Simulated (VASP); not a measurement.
A run of VASP 6.6.1:

Contents of INCAR:

```
PREC = Accurate ; ENCUT = 600
EDIFF = 1E-6 ; ISMEAR = 0
SIGMA = 0.1 ; LREAL = F
LASPH = T ; NELM = 100
ALGO = Normal ; ISIF = 3
LWAVE = F ; LCHARG = F
GGA = PE ; IBRION = 2
NSW = 100 ; EDIFFG = -0.01
```

The input KPOINTS:

```
regular mesh
0
Gamma
  22 22 22
```

The input POSCAR:

```
Li
1.0
    2.5571695471     -1.5532281416      0.0000000000
    2.5571695471      1.5532281416      0.0000000000
   -1.4924417173      0.0000000000      2.5131021707
Li
1
Direct
    0.0000000000      0.0000000000      0.5000000000
```

Potentials or basis: VASP PAW PBE potentials, release 64 (Li_sv).

Run with:

```bash
$ cat potpaw_PBE.64/Li_sv/POTCAR > POTCAR
$ mpirun -np 1 vasp_std > vasp.out
```

Hardware: 1 thread of Intel(R) Xeon(R) Platinum 8488C (Sapphire Rapids), on a shared host.

Task: Estimate the wall time of this run.

Result: Run time: 5.5 min on 1 thread of Intel(R) Xeon(R) Platinum 8488C (Sapphire Rapids) (shared host), peak memory 0.4 GiB. Counts: scf iterations 41, k points 2796, ion steps 8.
